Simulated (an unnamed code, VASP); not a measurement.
MgGe5N in VASP and in the unnamed code

```
CELL_PARAMETERS angstrom
3.99858 0.00418 0.04799
-1.99567 3.28273 -0.05173
0.12563 -0.08383 9.99884
ATOMIC_POSITIONS crystal
Mg 0.94489 0.92788 0.00084
Ge 0.32187 0.63198 0.78738
Ge 0.34521 0.64746 0.19229
Ge 0.67561 0.35377 0.32817
Ge 0.66512 0.37488 0.66723
Ge 0.02531 0.03378 0.50815
N 0.35531 0.69692 0.01595
```

Change from the starting cell: cell x1, atoms moved at random (sigma 0.1 Å) and cell strained at random (1.5 %), then relaxed without symmetry.

Alike in both runs: task relaxation of cell and atoms; functional PBE; k mesh 6 × 6 × 2; occupations gaussian, width 0.2 eV; no spin polarisation.

|  | VASP | unnamed code |
| --- | --- | --- |
| version | VASP 6.6.1 | unnamed code |
| potentials or method | VASP PAW PBE potentials, release 64 (Mg, Ge_d, N) | scalar-relativistic, plane waves, PAW |
| plane-wave cutoff (eV) | 600 | 420 |
| valence electrons in the cell | 77 | 85 |

```csv
,VASP,unnamed code,unnamed code less VASP
"gap on the k mesh at the Fermi level, each at its own relaxed structure (eV)",none,none,-
relaxed volume (Å³/atom),18.50,18.54,+0.037
relaxed length of the cell vector where the two differ most in proportion (Å),3.845,3.855,+0.0103
```

A gap of «none» marks a metal or a gap that the smearing closes. VASP's potentials hold 77 valence electrons a cell and the unnamed code's 85, so a difference there can come from the potentials and not from the codes.

Time and hardware:

|  | VASP | unnamed code |
| --- | --- | --- |
| wall time | not given | 229 s |
| run on | 1 core | 1 thread |
| processor | Intel Xeon 6975P-C (Granite Rapids) | AMD EPYC (Zen 3) |
| launch command | `mpirun -np 1 vasp_std > vasp.out` | `dft run input.yaml --threads 1 --pin off --max-ram 2560MiB --backend cpu --events-out ev --progress --plain --runs-dir out` |

Each run was timed once on a host shared with other jobs, which can slow it. The unnamed code's time covers its whole relaxation, of 6 steps. The unnamed code was a development build. These times show the scale of the cost.
